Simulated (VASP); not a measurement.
Here is a VASP 6.6.1 calculation.

Contents of INCAR:

```
SYSTEM = BN
PREC     = Accurate       ! precision mode
ENCUT    = 600            ! plane-wave cutoff, eV
EDIFF    = 1E-6           ! SCF threshold, eV
ISMEAR   = 0              ! smearing method
SIGMA    = 0.01           ! smearing width, eV
LREAL    = .False.        ! projectors in reciprocal space
LASPH    = .True.         ! aspherical terms in the spheres
NELM     = 120            ! most SCF steps
ALGO     = Normal         ! electronic algorithm
ISIF     = 2              ! what is computed and relaxed
LWAVE    = .False.        ! write WAVECAR
LCHARG   = .True.         ! write CHGCAR
LELF     = .True.         ! ELF
LVHAR    = .True.       
NBANDS   = 16             ! bands
GGA_COMPAT= .False.
```

The input KPOINTS:

```
Automatic mesh
0
Gamma
  8 8 5
  0 0 0
```

Contents of POSCAR:

```
BN
1.0
    2.5232428707      0.0000000000      0.0000000000
   -1.2616214353      2.1851924259      0.0000000000
    0.0000000000      0.0000000000      4.1751047129
B N
2 2
Direct
    0.6666666667      0.3333333333      0.0003001340
    0.3333333333      0.6666666667      0.5003001340
    0.6666666667      0.3333333333      0.3746998660
    0.3333333333      0.6666666667      0.8746998660
```

Potentials or basis: VASP PAW LDA potentials, release 64 (B, N).

Run with:

```sh
$ cat potpaw_LDA.64/B/POTCAR potpaw_LDA.64/N/POTCAR > POTCAR
$ mpirun -np 1 vasp_std > vasp.out
```

(1) Predict the band gap on the k mesh.

(2) Estimate the pressure.

Results:

(1) 5.24 eV (least direct gap 8.28 eV).

(2) 0.7 GPa.

Cost: the LDA single point behind this (4 atoms in its input) needed 18 s (wall time) on one MPI rank of Intel Xeon 8481C. The host was shared with other jobs.
